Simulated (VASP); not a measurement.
Input of a VASP 6.6.1 run:

Contents of INCAR:

```
  ALGO = Normal
  DIPOL = 0.5 0.5 0.327
  EDIFF = 1E-6
  ENCUT = 400
  GGA = RE
  GGA_COMPAT = False
  IDIPOL = 3
  ISIF = 2
  ISMEAR = 1
  IVDW = 12
  LASPH = True
  LCHARG = False
  LDIPOL = True
  LREAL = False
  LWAVE = False
  NBANDS = 12
  NELM = 120
  NELMDL = -8
  PREC = Accurate
  SIGMA = 0.1
```

KPOINTS

```
k-points
0
Gamma
  15 15 1
```

The input POSCAR:

```
Al
1.0
    2.8872599389      0.0000000000      0.0000000000
   -1.4436299694      2.5004404544      0.0000000000
    0.0000000000      0.0000000000     28.4607608639
Al
3
Direct
    0.0000000000      0.0000000000      0.2459526656
    0.6666666667      0.3333333333      0.3266593737
    0.3333333333      0.6666666667      0.4073554095
```

Potentials or basis: VASP PAW PBE potentials, release 64 (Al).

Launch:

```console
$ cat potpaw_PBE.64/Al/POTCAR > POTCAR
$ mpirun -np 1 vasp_std > vasp.out
```

What does it give for the dispersion energy per atom?

-0.437 eV.

What does it give for the band gap on the k mesh?

Zero (an odd number of electrons rules out a gap without spin polarisation).

Forces in eV/Å, atoms in the order of the input:
```
Al   0.000  0.000  0.030
Al   0.000  0.000 -0.001
Al   0.000  0.000 -0.029
```

Caveat: the PAW data sets were made with another functional, which shifts forces and pressure a little.

The revPBE+D3(BJ) single point behind this (3 atoms in its input) took 79 s on one MPI rank of Intel Xeon 8481C. The host was shared with other jobs, which can slow a run.
